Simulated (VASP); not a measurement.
Write the native input for VASP 6.6.1 that does the following.

```
Task                   : relaxation of cell and atoms
Functional             : PBE
Potentials or basis    : VASP PAW PBE potentials, release 64 (Sr_sv, O)
Cutoff                 : 600 eV
k mesh                 : 6 × 6 × 6
Occupations            : gaussian, width 0.01 eV
Spin                   : no spin polarisation
Dipole correction      : no
Further INCAR settings : ALGO = Normal; EDIFF = 1e-07; IBRION = 2; EDIFFG = -0.01; NSW = 50; ISIF = 3
```

The structure of SrO lies in POSCAR:

```
SrO
1.0
    0.0000000000      2.5663000000      2.5663000000
    2.5663000000      0.0000000000      2.5663000000
    2.5663000000      2.5663000000      0.0000000000
Sr O
1 1
Direct
    0.5000000000      0.5000000000      0.5000000000
    0.0000000000      0.0000000000      0.0000000000
```

The input as run:

INCAR

```
SYSTEM = SrO
PREC     = Accurate       ! precision mode
ENCUT    = 600            ! plane-wave cutoff, eV
EDIFF    = 1E-7           ! SCF threshold, eV
ISMEAR   = 0              ! smearing method
SIGMA    = 0.01           ! smearing width, eV
LREAL    = .FALSE.        ! projectors in reciprocal space
LASPH    = .TRUE.         ! aspherical terms in the spheres
NELM     = 120            ! most SCF steps
ALGO     = Normal         ! electronic algorithm
ISIF     = 3              ! what is computed and relaxed
LWAVE    = .FALSE.        ! write WAVECAR
LCHARG   = .FALSE.        ! write CHGCAR
GGA      = PE             ! functional
IBRION   = 2              ! ionic algorithm
NSW      = 50             ! ionic steps
EDIFFG   = -0.01          ! ionic threshold
GGA_COMPAT= .FALSE.      
NELMIN   = 4
```

KPOINTS

```
regular mesh
0
G
  6 6 6
  0 0 0
```

Potentials or basis: VASP PAW PBE potentials, release 64 (Sr_sv, O).

The run is started by

```bash
$ cat potpaw_PBE.64/Sr_sv/POTCAR potpaw_PBE.64/O/POTCAR > POTCAR
$ mpirun -np 1 vasp_std > vasp.out
```

Results of the run:

```json
{
  "Relaxed volume": "17.62 Å³/atom",
  "Relaxed cell": "a = 3.680 Å, b = 3.680 Å, c = 3.680 Å, α = 60.00°, β = 60.00°, γ = 60.00°",
  "Space group after relaxing (to 0.1 Å)": "Fm-3m (No. 225)",
  "Energy gained by relaxing": "8.2 meV/atom",
  "Ionic steps": "3",
  "Pressure after relaxing": "0.0 GPa",
  "Band gap on the k mesh": "3.28 eV (least direct gap 3.39 eV)"
}
```

Run time: 30 s on 1 thread of Intel Xeon 8481C, on a shared host, peak memory 0.17 GiB.
